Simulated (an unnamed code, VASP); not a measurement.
## TaGaMo3: VASP beside the unnamed code

```
Ta Ga Mo
1.0
     5.89141    0.00000    0.00000
    -2.94571    5.10211    0.00000
     0.00000    0.00000    7.07772
Ta Ga Mo
2 2 6
Direct
  0.00000 0.00000 0.25000
  0.00000 0.00000 0.75000
  0.33333 0.66667 0.25000
  0.66667 0.33333 0.75000
  0.50000 0.00000 0.00000
  0.00000 0.50000 0.00000
  0.50000 0.50000 0.00000
  0.50000 0.00000 0.50000
  0.00000 0.50000 0.50000
  0.50000 0.50000 0.50000
```

Alike in both runs: task relaxation of cell and atoms; functional PBE; k mesh 3 × 3 × 4; occupations gaussian, width 0.1 eV; no spin polarisation.

|  | VASP | unnamed code |
| --- | --- | --- |
| version | VASP 6.6.1 | unnamed code |
| potentials or method | VASP PAW PBE potentials, release 64 (Ta_pv, Ga_d, Mo_sv) | scalar-relativistic, plane waves, PAW |
| plane-wave cutoff (eV) | 600 | 420 |
| valence electrons in the cell | 132 | 136 |

|  | VASP | unnamed code | unnamed code less VASP |
| --- | --- | --- | --- |
| gap on the k mesh at the Fermi level, each at its own relaxed structure (eV) | none | none | - |
| relaxed volume (Å³/atom) | 18.43 | 18.37 | -0.062 |
| relaxed length of the cell vector where the two differ most in proportion (Å) | 5.006 | 4.998 | -0.0076 |

A gap of «none» marks a metal or a gap that the smearing closes. VASP's potentials hold 132 valence electrons a cell and the unnamed code's 136, so a difference there can come from the potentials and not from the codes.

The k mesh is coarse, so the values compare programs but aren't converged. Neither program's run includes spin-orbit coupling.

Run times:

|  | VASP | unnamed code |
| --- | --- | --- |
| wall time | not given | 116 s |
| run on | 1 core | 1 thread |
| processor | Intel Xeon 6975P-C (Granite Rapids) | Intel Xeon Platinum 8259CL (Skylake/Cascade Lake) |
| launch command | `mpirun -np 1 vasp_std > vasp.out` | `dft run input.yaml --threads 1 --pin off --max-ram 2560MiB --backend cpu --events-out ev --progress --plain --runs-dir out` |

Each run was timed once on a shared host, so it is rough. The unnamed code's time covers its whole relaxation, of 11 steps. The unnamed code was a development build.
